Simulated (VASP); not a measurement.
# Ti (Fm-3m) in VASP: a series of runs

The runs below take Ti through relaxation of cell and atoms, single point, with PBE.

All numbers are computed with VASP 6.6.1; they aren't measurements. Logs are shortened: lines on timing, memory, paths and dates and some standing lists are left out, and cuts for length are marked.

### 1 The cell of the first run

The structure is cubic, space group Fm-3m (No. 225). The conventional cell has a = 3.959 Å, b = 3.959 Å, c = 3.959 Å, α = 90.00°, β = 90.00°, γ = 90.00°. Within 3.7 Å of Ti (site symmetry m-3m) lie 12 Ti at 2.80 Å.

### 2 Relaxation of cell and atoms, PBE

Input file INCAR:

```
SYSTEM = Ti
PREC = Accurate
ENCUT = 500
EDIFF = 1E-7
ISMEAR = -1
SIGMA = 0.05
LREAL = .False.
LASPH = .True.
NELM = 120
ALGO = Normal
ISIF = 3
LWAVE = .False.
LCHARG = .False.
GGA = PE
IBRION = 2
NSW = 100
EDIFFG = -0.005
GGA_COMPAT = .False.
NELMIN = 4
```

Input file KPOINTS:

```
regular mesh
0
Gamma
  14 14 14
  0 0 0
```

Input file POSCAR:

```
Ti
1.0
    0.0000000000      1.9797025955      1.9797025955
    1.9797025955      0.0000000000      1.9797025955
    1.9797025955      1.9797025955      0.0000000000
Ti
1
Direct
    0.0000000000      0.0000000000      0.0000000000
```

Potentials or basis: VASP PAW PBE potentials, release 64 (Ti_sv).

Run with:

```
$ cat potpaw_PBE.64/Ti_sv/POTCAR > POTCAR
$ mpirun -np 1 vasp_std > vasp.out
```

OUTCAR:

```text
SYSTEM = Ti
   PREC = Accurate
   ENCUT = 500
   EDIFF = 1E-7
   ISMEAR = -1
   LREAL = .False.
   LASPH = .True.
   NELM = 120
   ISIF = 3
   GGA = PE
   IBRION = 2
   NSW = 100
   EDIFFG = -0.005
   NELMIN = 4

 ion  position               nearest neighbor table
   1  0.000  0.000  0.000-

  LATTYP: Found a face centered cubic cell.
 ALAT       =     3.9594051910

  Lattice vectors:

 A1 = (   0.0000000000,   1.9797025955,   1.9797025955)
 A2 = (   1.9797025955,   0.0000000000,   1.9797025955)
 A3 = (   1.9797025955,   1.9797025955,   0.0000000000)

Analysis of symmetry for initial positions (statically):
=====================================================================
 Subroutine PRICEL returns:
 Original cell was already a primitive cell.

 Routine SETGRP: Setting up the symmetry group for a
 face centered cubic supercell.

 Subroutine GETGRP returns: Found 48 space group operations
[... 9 lines left out ...]

 Routine SETGRP: Setting up the symmetry group for a
 face centered cubic supercell.

 Subroutine GETGRP returns: Found 48 space group operations
[... 11 lines left out ...]
                                     Primitive cell

  volume of cell :      15.5178

  direct lattice vectors                    reciprocal lattice vectors
     0.000000000  1.979702596  1.979702596    -0.252563189  0.252563189  0.252563189
     1.979702596  0.000000000  1.979702596     0.252563189 -0.252563189  0.252563189
     1.979702596  1.979702596  0.000000000     0.252563189  0.252563189 -0.252563189

  length of vectors
     2.799722260  2.799722260  2.799722260     0.437452275  0.437452275  0.437452275

  position of ions in fractional coordinates (direct lattice)
     0.000000000  0.000000000  0.000000000

  ion indices of the primitive-cell ions
   primitive index   ion index
                 1           1

----------------------------------------------------------------------------------------

 KPOINTS: regular mesh

Automatic generation of k-mesh.
 Grid dimensions read from file:
 generate k-points for:   14   14   14

 Generating k-lattice:

  Cartesian coordinates                     Fractional coordinates (reciprocal lattice)
    -0.018040228  0.018040228  0.018040228     0.071428571  0.000000000  0.000000000
     0.018040228 -0.018040228  0.018040228     0.000000000  0.071428571  0.000000000
     0.018040228  0.018040228 -0.018040228     0.000000000  0.000000000  0.071428571

  Length of vectors
     0.031246591  0.031246591  0.031246591

  Shift w.r.t. Gamma in fractional coordinates (k-lattice)
     0.000000000  0.000000000  0.000000000

 Subroutine IBZKPT returns following result:
 ===========================================

 Found    104 irreducible k-points:

 Following reciprocal coordinates:
            Coordinates               Weight
  0.000000  0.000000  0.000000      1.000000
  0.071429  0.000000  0.000000      8.000000
  0.142857  0.000000  0.000000      8.000000
  0.214286  0.000000  0.000000      8.000000
  0.285714  0.000000  0.000000      8.000000
  0.357143  0.000000  0.000000      8.000000
[... 16 lines left out ...]
  0.214286  0.142857  0.000000     24.000000
  0.285714  0.142857  0.000000     24.000000
 [... further k-points ...]
   k-points           NKPTS =    104   k-points in BZ     NKDIM =    104   number of bands    NBANDS=     10
   number of dos      NEDOS =    301   number of ions     NIONS =      1
   total plane-waves  NPLWV =   8000
   dimension x,y,z NGX =    20 NGY =   20 NGZ =   20
   dimension x,y,z NGXF=    40 NGYF=   40 NGZF=   40
   ions per type =               1
   NGX,Y,Z   is equivalent  to a cutoff of  11.88, 11.88, 11.88 a.u.
   NGXF,Y,Z  is equivalent  to a cutoff of  23.75, 23.75, 23.75 a.u.
 SYSTEM =  Ti
   PREC   = accura    normal or accurate (medium, high low for compatibility)
   ISTART =      0    job   : 0-new  1-cont  2-samecut
   ICHARG =      2    charge: 1-file 2-atom 10-const
   ISPIN  =      1    spin polarized calculation?
   LNONCOLLINEAR =      F non collinear calculations
   LSORBIT =      F    spin-orbit coupling
   LASPH  =      T    aspherical Exc in radial PAW
   ENCUT  =  500.0 eV  36.75 Ry    6.06 a.u.   5.10  5.10  5.10*2*pi/ulx,y,z
   NELM   =    120;   NELMIN=  4; NELMDL= -5     # of ELM steps
   EDIFF  = 0.1E-06   stopping-criterion for ELM
   LREAL  =      F    real-space projection
   EDIFFG = -.5E-02   stopping-criterion for IOM
   NSW    =    100    number of steps for IOM
   IBRION =      2    ionic relax: 0-MD 1-quasi-New 2-CG
   NFREE  =      1    steps in history (QN), initial steepest desc. (CG)
   ISIF   =      3    stress and relaxation
   ISYM   =      2    0-nonsym 1-usesym 2-fastsym
   POTIM  = 0.5000    time-step for ionic-motion
   TEBEG  =    0.0;   TEEND  =   0.0 temperature during run
   PSTRESS=    0.0 pullay stress
   NELECT =      12.0000    total number of electrons
   NUPDOWN=      -1.0000    fix difference up-down
   EMIN   =  10.00;   EMAX   =-10.00  energy-range for DOS
   EFERMI =   0.00;   METHOD = LEGACY
   ISMEAR =    -1;   SIGMA  =   0.05  broadening in eV -4-tet -1-fermi 0-gaus
   EFERMI_NEDOS =   21; number of points for ismear=-14 and -15
   IALGO  =     38    algorithm
   IMIX   =      4    mixing-type and parameters
     AMIX     =   0.40;   BMIX     =  1.00
     AMIX_MAG =   1.60;   BMIX_MAG =  1.00
  volume/ion in A,a.u.               =      15.52       104.72
  Fermi-wavevector in a.u.,A,eV,Ry     =   1.502653  2.839602 30.721483  2.257965
  Thomas-Fermi vector in A             =   2.613865
   LORBIT       =      0    0 simple, 1 ext, 2 COOP (PROOUT), +10 PAW based schemes
   GGA     = PE    functional components
   LHFCALC =     F    Hartree Fock is set to
   AEXX    =    0.0000 exact exchange contribution
   IVDW    =     0    specifies the selected vdW correction
   LEPSILON=     F    determine dielectric tensor
   LRPA    =     F    only Hartree local field effects (RPA)
 conjugate gradient relaxation of ions
 non-spin polarized calculation
  energy-cutoff  :      500.00
  volume of cell :       15.52
 maximum number of plane-waves:       411
   NGX = 11   NGY = 11   NGZ = 11

--------------------------------------- Ionic step        1  -------------------------------------------

 number of electron      12.0000005 magnetization

 Free energy of the ion-electron system (eV)
  ---------------------------------------------------
  ext. energy  EPLUGINS =         0.00000000
  ---------------------------------------------------
  free energy    TOTEN  =        -7.70776348 eV

  energy without entropy =       -7.69441446  energy(sigma->0) =       -7.70108897

------------------------ aborting loop because EDIFF is reached ----------------------------------------

  FORCE on cell =-STRESS in cart. coord.  units (eV):
  Direction    XX          YY          ZZ          XY          YZ          ZX
  --------------------------------------------------------------------------------------
  -------------------------------------------------------------------------------------
  Total        1.3832703      1.3832703      1.3832703     -0.0000000      0.0000000     -0.0000000
  in kB      142.8195861    142.8195861    142.8195861     -0.0000000      0.0000000     -0.0000000
  external PRESSURE =     142.8195861 kB  Pullay stress =       0.0000000 kB
[... 86 lines left out ...]
  FREE ENERGIE OF THE ION-ELECTRON SYSTEM (eV)
  ---------------------------------------------------
  free  energy   TOTEN  =        -7.7817484389 eV

  energy  without entropy=       -7.7664279405  energy(sigma->0) =       -7.77408819

[... ionic steps 4 to 14 ...]

--------------------------------------- Ionic step       15  -------------------------------------------

 number of electron      11.9999999 magnetization

------------------------ aborting loop because EDIFF is reached ----------------------------------------

  FORCE on cell =-STRESS in cart. coord.  units (eV):
  Direction    XX          YY          ZZ          XY          YZ          ZX
  --------------------------------------------------------------------------------------
  -------------------------------------------------------------------------------------
  Total        0.0148810      0.0148810      0.0148810     -0.0000000      0.0000000     -0.0000000
  in kB        1.3783274      1.3783274      1.3783274     -0.0000000      0.0000000     -0.0000000
  external PRESSURE =       1.3783274 kB  Pullay stress =       0.0000000 kB
[... 55 lines left out ...]
  energy  without entropy=       -7.7664507530  energy(sigma->0) =       -7.77410048

--------------------------------------- Ionic step       17  -------------------------------------------

 number of electron      12.0000000 magnetization

 Free energy of the ion-electron system (eV)
  ---------------------------------------------------
  ext. energy  EPLUGINS =         0.00000000
  ---------------------------------------------------
  free energy    TOTEN  =        -7.78175228 eV

  energy without entropy =       -7.76644255  energy(sigma->0) =       -7.77409741

 E-fermi :   8.2508     XC(G=0): -11.5134

 val. band max:        8.2489611379   @ k =   0.2857   0.0000   0.0000
 cond. band min:       8.2508844341   @ k =   0.2143   0.1429   0.0000
 fundamental gap:      0.0019232962
 Fermi energy:         8.2508232020

 k-point     1 :       0.0000    0.0000    0.0000
  band No.  band energies     occupation
      1     -48.4529      2.00000
      2     -24.3097      2.00000
      3     -24.3097      2.00000
      4     -24.3097      2.00000
      5       2.1526      2.00000
      6       9.1286      0.00000
      7       9.1286      0.00000
      8       9.1286      0.00000
      9      10.7659      0.00000
     10      10.7659      0.00000
[... 287 lines left out ...]
 k-point    24 :       0.2857    0.1429    0.0000
  band No.  band energies     occupation
      1     -48.3796      2.00000
      2     -24.6476      2.00000
      3     -24.3989      2.00000
      4     -24.3922      2.00000
      5       4.2797      2.00000
      6       7.9908      1.98904
      7       9.2741      0.00000
      8       9.7682      0.00000
      9      10.5215      0.00000
     10      11.2614      0.00000

 [... further k-points ...]
[... 5 lines left out ...]
  --------------------------------------------------------------------------------------
  -------------------------------------------------------------------------------------
  Total        0.0010519      0.0010519      0.0010519     -0.0000000     -0.0000000      0.0000000
  in kB        0.0973293      0.0973293      0.0973293     -0.0000000     -0.0000000      0.0000000
  external PRESSURE =       0.0973293 kB  Pullay stress =       0.0000000 kB
[... 16 lines left out ...]
  FREE ENERGIE OF THE ION-ELECTRON SYSTEM (eV)
  ---------------------------------------------------
  free  energy   TOTEN  =        -7.7817522842 eV

  energy  without entropy=       -7.7664425455  energy(sigma->0) =       -7.77409741

 reached required accuracy - stopping structural energy minimisation
```

It took 79 s on 1 thread of Intel Xeon 6975P-C, shared host; peak memory 0.14 GiB.

Results:

```
Free energy                            : -7.7818 eV
Relaxed volume                         : 17.32 Å³/atom
Relaxed cell                           : a = 2.904 Å, b = 2.904 Å, c = 2.904 Å, α = 60.00°, β = 60.00°, γ = 60.00°
Space group after relaxing (to 0.05 Å) : Fm-3m (No. 225)
Energy gained by relaxing              : 74.0 meV/atom
Ionic steps                            : 17
Pressure after relaxing                : 0.0 GPa
Band gap on the k mesh                 : zero (band 6 reaches 9.13 eV, above the bottom of band 7 at 7.86 eV)
```

Step by step:
```csv
step,energy change (eV),largest force (eV/Å),pressure (GPa),volume (Å³)
1,0.0000,0.0000,14.28,15.52
2,-0.0337,0.0000,-7.96,18.84
3,-0.0740,0.0000,-0.08,17.33
4,-0.0740,0.0000,0.15,17.29
5,-0.0740,0.0000,0.15,17.29
6,-0.0740,0.0000,0.16,17.29
7,-0.0740,0.0000,0.14,17.29
8,-0.0740,0.0000,0.14,17.29
9,-0.0740,0.0000,0.14,17.29
10,-0.0740,0.0000,0.14,17.29
11,-0.0740,0.0000,0.14,17.29
12,-0.0740,0.0000,0.14,17.29
13,-0.0740,0.0000,0.14,17.29
14,-0.0740,0.0000,0.14,17.29
15,-0.0740,0.0000,0.14,17.30
16,-0.0740,0.0000,0.07,17.30
17,-0.0740,0.0000,0.01,17.32
```

Final structure:
```
Ti
1.0
     0.00000    2.05337    2.05337
     2.05337    0.00000    2.05337
     2.05337    2.05337    0.00000
Ti
1
Direct
  0.00000 0.00000 0.00000
```

Levels at points of the mesh, in eV from the Fermi level:
```csv
k point,band 3,band 4,band 5,band 6,band 7,band 8,band 9,band 10
"(0.00, 0.00, 0.00)",-32.56,-32.56,-6.10,0.88,0.88,0.88,2.52,2.52
"(0.50, 0.00, 0.00)",-32.65,-32.65,-2.59,0.64,0.76,0.76,3.58,3.58
"(0.50, 0.50, 0.00)",-32.80,-32.80,-2.58,-1.71,2.86,3.58,3.86,3.86
```

### 3 Single point, PBE, non-collinear spin, zero start, spin-orbit coupling

This run uses another cell than the first one, of 17.39 Å³/atom, 1.121 times its volume.

Input file INCAR:

```
SYSTEM = Ti
PREC = Accurate
ENCUT = 500
EDIFF = 1E-6
ISMEAR = -1
SIGMA = 0.05
LREAL = .False.
LASPH = .True.
NELM = 200
ALGO = Normal
ISIF = 2
LWAVE = .False.
LCHARG = .False.
LNONCOLLINEAR = .True.
MAGMOM = 0 0 0
LORBIT = 11
LSORBIT = .True.
GGA_COMPAT = .False.
LORBMOM = .True.
LMAXMIX = 4
GGA = PE
NBANDS = 23
```

KPOINTS is that of step 2.

Input file POSCAR:

```
Ti
1.0
    0.0000000000      2.0564785073      2.0564785073
    2.0564785073      0.0000000000      2.0564785073
    2.0564785073      2.0564785073      0.0000000000
Ti
1
Direct
    0.0000000000      0.0000000000      0.0000000000
```

Potentials or basis: VASP PAW PBE potentials, release 64 (Ti_sv).

Run with:

```
$ cat potpaw_PBE.64/Ti_sv/POTCAR > POTCAR
$ mpirun -np 1 vasp_ncl > vasp.out
```

OUTCAR:

```text
SYSTEM = Ti
   PREC = Accurate
   ENCUT = 500
   EDIFF = 1E-6
   ISMEAR = -1
   LREAL = .False.
   LASPH = .True.
   NELM = 200
   ISIF = 2
   LNONCOLLINEAR = .True.
   LORBIT = 11
   LSORBIT = .True.
   GGA = PE

 ion  position               nearest neighbor table
   1  0.000  0.000  0.000-

  LATTYP: Found a face centered cubic cell.
 ALAT       =     4.1129570146

  Lattice vectors:

 A1 = (   0.0000000000,   2.0564785073,   2.0564785073)
 A2 = (   2.0564785073,   0.0000000000,   2.0564785073)
 A3 = (   2.0564785073,   2.0564785073,   0.0000000000)

Analysis of symmetry for initial positions (statically):
=====================================================================
 Subroutine PRICEL returns:
 Original cell was already a primitive cell.
[... 872 lines left out ...]
 ----------------------------------------
            0.000   0.000   0.000

 Spin-Orbit-Coupling matrix elements

 Ion:    1  E_soc:     -0.0110729
 l=   1
     0.0000000    -0.0017504    -0.0017504
    -0.0017504     0.0000000    -0.0017504
    -0.0017504    -0.0017504     0.0000000
 l=   2
     0.0000000    -0.0000210     0.0000000    -0.0000210    -0.0000741
    -0.0000210     0.0000000    -0.0000556    -0.0000210    -0.0000185
     0.0000000    -0.0000556     0.0000000    -0.0000556     0.0000000
    -0.0000210    -0.0000210    -0.0000556     0.0000000    -0.0000185
    -0.0000741    -0.0000185     0.0000000    -0.0000185     0.0000000
 l=   3
     0.0000000     0.0000000     0.0000000     0.0000000     0.0000000     0.0000000     0.0000000
     0.0000000     0.0000000     0.0000000     0.0000000     0.0000000     0.0000000     0.0000000
     0.0000000     0.0000000     0.0000000     0.0000000     0.0000000     0.0000000     0.0000000
     0.0000000     0.0000000     0.0000000     0.0000000     0.0000000     0.0000000     0.0000000
     0.0000000     0.0000000     0.0000000     0.0000000     0.0000000     0.0000000     0.0000000
     0.0000000     0.0000000     0.0000000     0.0000000     0.0000000     0.0000000     0.0000000
     0.0000000     0.0000000     0.0000000     0.0000000     0.0000000     0.0000000     0.0000000

 total charge

# of ion       s       p       d       tot
------------------------------------------
    1        2.246   6.119   1.888  10.253

 magnetization (x)

# of ion       s       p       d       tot
------------------------------------------
    1        0.000   0.000  -0.000   0.000

 magnetization (y)

# of ion       s       p       d       tot
------------------------------------------
    1        0.000   0.000   0.000   0.000

 magnetization (z)

# of ion       s       p       d       tot
------------------------------------------
    1        0.000   0.000   0.000   0.000
```

Run time: 89 s. Hardware: 1 thread of Intel Xeon 6975P-C, shared host; peak memory 0.23 GiB.

What came out:

```
Free energy                                           : -7.7897 eV
Pressure                                              : -0.4 GPa
Net moment                                            : 0.00 μB per cell
Valence electrons inside the program's atomic spheres : Ti 10.25
```

Moments on the atoms (μB; x, y, z):
```
Ti  0.00 0.00 0.00
```
